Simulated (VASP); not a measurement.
Set up this calculation in VASP 6.6.1, as the native input.

```yaml
Task: single point
Functional: LDA
Potentials_or_basis: VASP PAW LDA potentials, release 64 (Br)
Cutoff: 500 eV
k_mesh: 15 × 15 × 15
Occupations: fermi-dirac, width 0.1 eV
Spin: no spin polarisation
Dipole_correction: no
Further_INCAR_settings: ALGO = Normal; EDIFF = 1e-06; NBANDS = 10
```

The structure of Br lies in POSCAR:

```
Br
1.0
    0.0000000000      2.0202574938      2.0202574938
    2.0202574938      0.0000000000      2.0202574938
    2.0202574938      2.0202574938      0.0000000000
Br
1
Direct
    0.0000000000      0.0000000000      0.0000000000
```

The input as run:

INCAR

```
PREC = Accurate
ENCUT = 500
EDIFF = 1E-6
ISMEAR = -1
SIGMA = 0.1
LREAL = False
LASPH = True
NELM = 120
ALGO = Normal
ISIF = 2
LWAVE = False
LCHARG = False
NBANDS = 10
GGA_COMPAT = False
```

KPOINTS

```
regular mesh
0
Gamma
  15 15 15
```

Potentials or basis: VASP PAW LDA potentials, release 64 (Br).

The run is started by

```bash
$ cat potpaw_LDA.64/Br/POTCAR > POTCAR
$ mpirun -np 1 vasp_std > vasp.out
```

It gave:

```json
{
 "Pressure": "35.3 GPa",
 "Band gap on the k mesh": "zero (an odd number of electrons rules out a gap without spin polarisation)"
}
```

Caveat: the cell stands under pressure; an odd number of electrons without spin polarisation forces a metal; a magnetic or distorted state may lie lower.

It took 7.6 s on 1 thread of Intel(R) Xeon(R) Processor (Emerald Rapids), on a shared host, peak memory 0.14 GiB.
